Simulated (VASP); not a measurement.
# Al (Fm-3m) in VASP: notebook

The runs below take Al through relaxation of cell and atoms, single point, with PBEsol+D3(BJ).

All numbers are computed with VASP 6.6.1; they aren't measurements. Logs are shortened: lines on timing, memory, paths and dates and some standing lists are left out, and cuts for length are marked.

## Step 1: The cell of the first run

It takes space group Fm-3m (No. 225, cubic). The conventional cell has a = 4.020 Å, b = 4.020 Å, c = 4.020 Å, α = 90.00°, β = 90.00°, γ = 90.00°. Within 3.7 Å of Al (site symmetry m-3m) lie 12 Al at 2.84 Å.

## Step 2: Relaxation of cell and atoms, PBEsol+D3(BJ)

Contents of INCAR:

```
SYSTEM = Al
PREC = Accurate
ENCUT = 500
EDIFF = 1E-7
ISMEAR = 0
SIGMA = 0.1
LREAL = .FALSE.
LASPH = .TRUE.
NELM = 120
ALGO = Normal
ISIF = 3
LWAVE = .FALSE.
LCHARG = .FALSE.
GGA = PS
IVDW = 12
IBRION = 2
NSW = 100
EDIFFG = -0.002
GGA_COMPAT = .FALSE.
NELMIN = 4
```

Contents of KPOINTS:

```
Automatic mesh
0
G
  18 18 18
  0 0 0
```

Contents of POSCAR:

```
Al
1.0
    0.0000000000      2.0100000000      2.0100000000
    2.0100000000      0.0000000000      2.0100000000
    2.0100000000      2.0100000000      0.0000000000
Al
1
Direct
    0.0000000000      0.0000000000      0.0000000000
```

Potentials or basis: VASP PAW PBE potentials, release 64 (Al).

Run with:

```sh
> cat potpaw_PBE.64/Al/POTCAR > POTCAR
> mpirun -np 1 vasp_std > vasp.out
```

OUTCAR:

```text
SYSTEM = Al
   PREC = Accurate
   ENCUT = 500
   EDIFF = 1E-7
   ISMEAR = 0
   LREAL = .FALSE.
   LASPH = .TRUE.
   NELM = 120
   ISIF = 3
   GGA = PS
   IVDW = 12
   IBRION = 2
   NSW = 100
   EDIFFG = -0.002
   NELMIN = 4
 IVDW          = 12

 ion  position               nearest neighbor table
   1  0.000  0.000  0.000-

  LATTYP: Found a face centered cubic cell.
 ALAT       =     4.0200000000

  Lattice vectors:

 A1 = (   0.0000000000,   2.0100000000,   2.0100000000)
 A2 = (   2.0100000000,   0.0000000000,   2.0100000000)
 A3 = (   2.0100000000,   2.0100000000,   0.0000000000)

Analysis of symmetry for initial positions (statically):
=====================================================================
 Subroutine PRICEL returns:
 Original cell was already a primitive cell.

 Routine SETGRP: Setting up the symmetry group for a
 face centered cubic supercell.

 Subroutine GETGRP returns: Found 48 space group operations
 (whereof 48 operations were pure point group operations)
 out of a pool of 48 trial point group operations.

The static configuration has the point symmetry O_h .

Analysis of symmetry for dynamics (positions and initial velocities):
=====================================================================
 Subroutine PRICEL returns:
 Original cell was already a primitive cell.

 Routine SETGRP: Setting up the symmetry group for a
 face centered cubic supercell.

 Subroutine GETGRP returns: Found 48 space group operations
 (whereof 48 operations were pure point group operations)
 out of a pool of 48 trial point group operations.

The dynamic configuration has the point symmetry O_h .

 Subroutine INISYM returns: Found 48 space group operations
 (whereof 48 operations are pure point group operations),
 and found     1 'primitive' translations

----------------------------------------------------------------------------------------

                                     Primitive cell

  volume of cell :      16.2412

  direct lattice vectors                    reciprocal lattice vectors
     0.000000000  2.010000000  2.010000000    -0.248756219  0.248756219  0.248756219
     2.010000000  0.000000000  2.010000000     0.248756219 -0.248756219  0.248756219
     2.010000000  2.010000000  0.000000000     0.248756219  0.248756219 -0.248756219

  length of vectors
     2.842569260  2.842569260  2.842569260     0.430858410  0.430858410  0.430858410

  position of ions in fractional coordinates (direct lattice)
     0.000000000  0.000000000  0.000000000

  ion indices of the primitive-cell ions
   primitive index   ion index
                 1           1

----------------------------------------------------------------------------------------

 KPOINTS: Automatic mesh

Automatic generation of k-mesh.
 Grid dimensions read from file:
 generate k-points for:   18   18   18

 Generating k-lattice:

  Cartesian coordinates                     Fractional coordinates (reciprocal lattice)
    -0.013819790  0.013819790  0.013819790     0.055555556  0.000000000  0.000000000
     0.013819790 -0.013819790  0.013819790     0.000000000  0.055555556  0.000000000
     0.013819790  0.013819790 -0.013819790     0.000000000  0.000000000  0.055555556

  Length of vectors
     0.023936578  0.023936578  0.023936578

  Shift w.r.t. Gamma in fractional coordinates (k-lattice)
     0.000000000  0.000000000  0.000000000

 Subroutine IBZKPT returns following result:
 ===========================================

 Found    195 irreducible k-points:

 Following reciprocal coordinates:
            Coordinates               Weight
  0.000000  0.000000  0.000000      1.000000
  0.055556  0.000000  0.000000      8.000000
  0.111111  0.000000  0.000000      8.000000
  0.166667  0.000000  0.000000      8.000000
  0.222222  0.000000  0.000000      8.000000
  0.277778  0.000000  0.000000      8.000000
[... 16 lines left out ...]
 -0.277778  0.055556  0.000000     24.000000
 -0.222222  0.055556  0.000000     24.000000
 [... further k-points ...]
   k-points           NKPTS =    195   k-points in BZ     NKDIM =    195   number of bands    NBANDS=      5
   number of dos      NEDOS =    301   number of ions     NIONS =      1
   total plane-waves  NPLWV =  13824
   dimension x,y,z NGX =    24 NGY =   24 NGZ =   24
   dimension x,y,z NGXF=    48 NGYF=   48 NGZF=   48
   ions per type =               1
   NGX,Y,Z   is equivalent  to a cutoff of  14.04, 14.04, 14.04 a.u.
   NGXF,Y,Z  is equivalent  to a cutoff of  28.07, 28.07, 28.07 a.u.
 SYSTEM =  Al
   PREC   = accura    normal or accurate (medium, high low for compatibility)
   ISTART =      0    job   : 0-new  1-cont  2-samecut
   ICHARG =      2    charge: 1-file 2-atom 10-const
   ISPIN  =      1    spin polarized calculation?
   LNONCOLLINEAR =      F non collinear calculations
   LSORBIT =      F    spin-orbit coupling
   LASPH  =      T    aspherical Exc in radial PAW
   ENCUT  =  500.0 eV  36.75 Ry    6.06 a.u.   5.18  5.18  5.18*2*pi/ulx,y,z
   NELM   =    120;   NELMIN=  4; NELMDL= -5     # of ELM steps
   EDIFF  = 0.1E-06   stopping-criterion for ELM
   LREAL  =      F    real-space projection
   EDIFFG = -.2E-02   stopping-criterion for IOM
   NSW    =    100    number of steps for IOM
   IBRION =      2    ionic relax: 0-MD 1-quasi-New 2-CG
   NFREE  =      1    steps in history (QN), initial steepest desc. (CG)
   ISIF   =      3    stress and relaxation
   ISYM   =      2    0-nonsym 1-usesym 2-fastsym
   POTIM  = 0.5000    time-step for ionic-motion
   TEBEG  =    0.0;   TEEND  =   0.0 temperature during run
   PSTRESS=    0.0 pullay stress
   NELECT =       3.0000    total number of electrons
   NUPDOWN=      -1.0000    fix difference up-down
   EMIN   =  10.00;   EMAX   =-10.00  energy-range for DOS
   EFERMI =   0.00;   METHOD = LEGACY
   ISMEAR =     0;   SIGMA  =   0.10  broadening in eV -4-tet -1-fermi 0-gaus
   EFERMI_NEDOS =   21; number of points for ismear=-14 and -15
   IALGO  =     38    algorithm
   IMIX   =      4    mixing-type and parameters
     AMIX     =   0.40;   BMIX     =  1.00
     AMIX_MAG =   1.60;   BMIX_MAG =  1.00
  volume/ion in A,a.u.               =      16.24       109.60
  Fermi-wavevector in a.u.,A,eV,Ry     =   0.932343  1.761873 11.827055  0.869264
  Thomas-Fermi vector in A             =   2.058931
   LORBIT       =      0    0 simple, 1 ext, 2 COOP (PROOUT), +10 PAW based schemes
   GGA     = PS    functional components
   LHFCALC =     F    Hartree Fock is set to
   AEXX    =    0.0000 exact exchange contribution
   IVDW    =    12    specifies the selected vdW correction
   LEPSILON=     F    determine dielectric tensor
   LRPA    =     F    only Hartree local field effects (RPA)
 conjugate gradient relaxation of ions
 non-spin polarized calculation
 Gauss-broadening in eV      SIGMA  =   0.10
  energy-cutoff  :      500.00
  volume of cell :       16.24
 maximum number of plane-waves:       424
 NGX is ok and might be reduce to    24

--------------------------------------- Ionic step        1  -------------------------------------------

 number of electron       3.0000000 magnetization

 Free energy of the ion-electron system (eV)
  ---------------------------------------------------
  ext. energy  EPLUGINS =         0.00000000
  ---------------------------------------------------
  free energy    TOTEN  =        -4.09063879 eV

  energy without entropy =       -4.08765521  energy(sigma->0) =       -4.08914700

------------------------ aborting loop because EDIFF is reached ----------------------------------------

 Edisp (eV)   -0.32257

 E8    (eV) :    -0.2172

  FORCE on cell =-STRESS in cart. coord.  units (eV):
  Direction    XX          YY          ZZ          XY          YZ          ZX
  --------------------------------------------------------------------------------------
  -------------------------------------------------------------------------------------
  Total      -0.35253    -0.35253    -0.35253    -0.00000     0.00000    -0.00000
  in kB     -34.77640   -34.77640   -34.77640    -0.00000     0.00000    -0.00000
  external pressure =      -34.78 kB  Pullay stress =        0.00 kB

 VOLUME and BASIS-vectors are now :
 -----------------------------------------------------------------------------
  energy-cutoff  :      500.00
  volume of cell :       16.24
      direct lattice vectors                 reciprocal lattice vectors
     0.000000000  2.010000000  2.010000000    -0.248756219  0.248756219  0.248756219
     2.010000000  0.000000000  2.010000000     0.248756219 -0.248756219  0.248756219
     2.010000000  2.010000000  0.000000000     0.248756219  0.248756219 -0.248756219
[... 40 lines left out ...]
 POSITION                                       TOTAL-FORCE (eV/Angst)
 -----------------------------------------------------------------------------------
      1.97582      1.97582     -0.00000         0.000000      0.000000     -0.000000
 -----------------------------------------------------------------------------------
    total drift:                               -0.000000     -0.000000     -0.000000

  FREE ENERGIE OF THE ION-ELECTRON SYSTEM (eV)
  ---------------------------------------------------
  free  energy   TOTEN  =        -4.4205836678 eV

  energy  without entropy=       -4.4177724907  energy(sigma->0) =       -4.41917808

--------------------------------------- Ionic step        3  -------------------------------------------

 number of electron       3.0000000 magnetization

 Free energy of the ion-electron system (eV)
  ---------------------------------------------------
  ext. energy  EPLUGINS =         0.00000000
  ---------------------------------------------------
  free energy    TOTEN  =        -4.08396158 eV

  energy without entropy =       -4.08110428  energy(sigma->0) =       -4.08253293

 E-fermi :   8.5679     XC(G=0): -10.4726

 val. band max:        8.5629270956   @ k =  -0.4444   0.3333   0.1111
 cond. band min:       8.5845146272   @ k =  -0.2222   0.3889   0.1667
 fundamental gap:      0.0215875316
 Fermi energy:         8.5678541773

 k-point     1 :       0.0000    0.0000    0.0000
  band No.  band energies     occupation
      1      -2.9668      2.00000
      2      21.4975      0.00000
      3      21.4975      0.00000
      4      21.4975      0.00000
      5      23.4442      0.00000

 k-point     2 :       0.0556    0.0000    0.0000
  band No.  band energies     occupation
      1      -2.8796      2.00000
      2      20.0148      0.00000
      3      21.2351      0.00000
      4      21.2351      0.00000
      5      23.8451      0.00000

 k-point     3 :       0.1111    0.0000    0.0000
  band No.  band energies     occupation
      1      -2.6183      2.00000
      2      17.7382      0.00000
      3      20.7599      0.00000
      4      20.7599      0.00000
      5      23.9364      0.00000
[... 153 lines left out ...]
 k-point    23 :      -0.2778    0.0556    0.0000
  band No.  band energies     occupation
      1      -0.4323      2.00000
      2      10.4670      0.00000
      3      18.0461      0.00000
      4      21.0191      0.00000
      5      21.9359      0.00000

 k-point    24 :      -0.2222    0.0556    0.0000
  band No.  band energies     occupation
      1      -1.2622      2.00000
      2      12.5402      0.00000
      3      18.2131      0.00000
      4      21.1518      0.00000
      5      22.9676      0.00000

 [... further k-points ...]

------------------------ aborting loop because EDIFF is reached ----------------------------------------

 Edisp (eV)   -0.33695

 E8    (eV) :    -0.2269

  FORCE on cell =-STRESS in cart. coord.  units (eV):
  Direction    XX          YY          ZZ          XY          YZ          ZX
  --------------------------------------------------------------------------------------
  -------------------------------------------------------------------------------------
  Total       0.00070     0.00070     0.00070    -0.00000     0.00000     0.00000
  in kB       0.07229     0.07229     0.07229    -0.00000     0.00000     0.00000
  external pressure =        0.07 kB  Pullay stress =        0.00 kB

 VOLUME and BASIS-vectors are now :
 -----------------------------------------------------------------------------
  energy-cutoff  :      500.00
  volume of cell :       15.56
      direct lattice vectors                 reciprocal lattice vectors
     0.000000000  1.981488573  1.981488573    -0.252335546  0.252335546  0.252335546
     1.981488573  0.000000000  1.981488573     0.252335546 -0.252335546  0.252335546
     1.981488573  1.981488573 -0.000000000     0.252335546  0.252335546 -0.252335546

 POSITION                                       TOTAL-FORCE (eV/Angst)
 -----------------------------------------------------------------------------------
      0.00000      0.00000      0.00000        -0.000000     -0.000000     -0.000000
 -----------------------------------------------------------------------------------
    total drift:                                0.000000     -0.000000     -0.000000

  FREE ENERGIE OF THE ION-ELECTRON SYSTEM (eV)
  ---------------------------------------------------
  free  energy   TOTEN  =        -4.4209119428 eV

  energy  without entropy=       -4.4180546509  energy(sigma->0) =       -4.41948330

 reached required accuracy - stopping structural energy minimisation
```

Wall time 21 s (1 thread of Intel Xeon (Emerald Rapids), shared host); peak memory 0.15 GiB.

What came out:

```yaml
Free_energy: -4.4209 eV
Relaxed_volume: 15.56 Å³/atom
Relaxed_cell: a = 2.802 Å, b = 2.802 Å, c = 2.802 Å, α = 60.00°, β = 60.00°, γ = 60.00°
Space_group_after_relaxing_to_0.1_Å: Fm-3m (No. 225)
Energy_gained_by_relaxing: 7.7 meV/atom
Ionic_steps: 3
Pressure_after_relaxing: 0.0 GPa
Band_gap_on_the_k_mesh: zero (an odd number of electrons rules out a gap without spin polarisation)
Dispersion_energy_per_atom: -0.337 eV
```

Step by step:
```
step  energy change (eV)  largest force (eV/Å)  pressure (GPa)  volume (Å³)
   1              0.0000                0.0000           -3.48        16.24
   2             -0.0074                0.0000            0.80        15.43
   3             -0.0077                0.0000            0.01        15.56
```

Final structure:
```
Al
1.0
     0.00000    1.98149    1.98149
     1.98149    0.00000    1.98149
     1.98149    1.98149    0.00000
Al
1
Direct
  0.00000 0.00000 0.00000
```

Caveat: the PAW data sets were made with another functional, which shifts forces and pressure a little.

(Part 1 of 2 ends here.)

The gap in the log of VASP goes by the Fermi energy; the results here count the filled bands.